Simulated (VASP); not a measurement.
Input of a VASP 6.6.1 run:

File INCAR:

```
  PREC = Accurate
  ENCUT = 600
  EDIFF = 1E-7
  ISMEAR = -1
  SIGMA = 0.15
  LREAL = False
  LASPH = True
  NELM = 200
  ALGO = Normal
  ISIF = 3
  LWAVE = False
  LCHARG = False
  GGA = PE
  IBRION = 2
  NSW = 80
  EDIFFG = -0.001
  GGA_COMPAT = False
  NELMIN = 4
  LMAXMIX = 6
```

The input KPOINTS:

```
Automatic mesh
0
Gamma
  8 8 8
```

Contents of POSCAR:

```
Pr4O
1.0
    5.1768299054      0.0000000000      0.0000000000
    0.0000000000      5.1768299054      0.0000000000
    0.0000000000      0.0000000000      5.1768299054
Pr O
4 1
Direct
    0.0000000000      0.5000000000      0.5000000000
    0.5000000000      0.5000000000      0.0000000000
    0.5000000000      0.0000000000      0.5000000000
    0.0000000000      0.0000000000      0.0000000000
    0.5000000000      0.5000000000      0.5000000000
```

Potentials or basis: VASP PAW PBE potentials, release 64 (Pr_3, O), 4f in core.

Command:

```console
$ cat potpaw_PBE.64/Pr_3/POTCAR potpaw_PBE.64/O/POTCAR > POTCAR
$ mpirun -np 1 vasp_std > vasp.out
```

(1) Predict the band gap on the k mesh.

(2) Predict the space group after relaxing (to 0.1 Å).

(3) Predict the relaxed volume.

Answers

(1) zero (bands 25 and 26 overlap by 2.71 eV).

(2) Pm-3m (No. 221).

(3) 27.86 Å³/atom.

Caveat: spin-orbit coupling is left out, which moves the levels of the heavy elements; the 4f electrons are frozen in the core, so they carry no moment and show no levels; the run has no spin polarisation.

Time and hardware: the PBE cell relaxation behind this (5 atoms in its input) took 6.3 min on one MPI rank of Intel Xeon Platinum 8259CL (Skylake/Cascade Lake). The host was shared with other jobs, which can slow a run.
